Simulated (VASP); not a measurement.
Runs of VASP 6.6.1 on S. The structure is that of space group Fm-3m (No. 225), or close to it. The cells are those of the table. 

| cell | gap on the mesh (eV) | pressure (GPa) |
| --- | --- | --- |
| a = 2.892, b = 2.892, c = 2.820 Å, angles 60.8, 60.8, 58.4°, 1 atom | none | -8.4 |
| a = 2.821, b = 2.821, c = 2.750 Å, angles 60.8, 60.8, 58.3°, 1 atom | none | -3.1 |
| a = 2.926, b = 2.926, c = 2.891 Å, angles 60.4, 60.4, 59.2°, 1 atom | none | (b) |
| a = 2.856, b = 2.856, c = 2.820 Å, angles 60.4, 60.4, 59.2°, 1 atom | none | -6.9 |
| a = 2.856, b = 2.856, c = 2.891 Å, angles 59.6, 59.6, 60.8°, 1 atom | none | -8.4 |
| a = 2.858, b = 2.858, c = 2.750 Å, angles 61.2, 61.2, 57.5°, 1 atom | none | (a) |
| a = 2.926, b = 2.926, c = 2.961 Å, angles 59.6, 59.6, 60.8°, 1 atom | none | -11.9 |

Alike in all rows: task single point; level PBEsol; potentials or basis VASP PAW PBE potentials, release 64 (S); no spin polarisation; k mesh 20 × 20 × 20; cutoff (eV) 520; smearing gaussian 0.15 eV.

Task: Fill in the values left out.

Result: (a) -5.0; (b) -10.9.

Caveats: the PAW data sets were made with another functional, which shifts forces and pressure a little; the cell stands under tension (at least some runs); the stress differs along the axes, from -7 to -1 GPa (at least some runs).

A gap of «none» marks levels without a gap at the run's occupations.

Time and hardware: 7 timed runs behind this (PBEsol single point) took 38 to 63 s of wall time each (median 44 s), on one MPI rank of Intel Xeon Platinum 8259CL (Skylake/Cascade Lake). Launch command: `mpirun -np 1 vasp_std > vasp.out`. The hosts were shared with other jobs, which can slow a run.
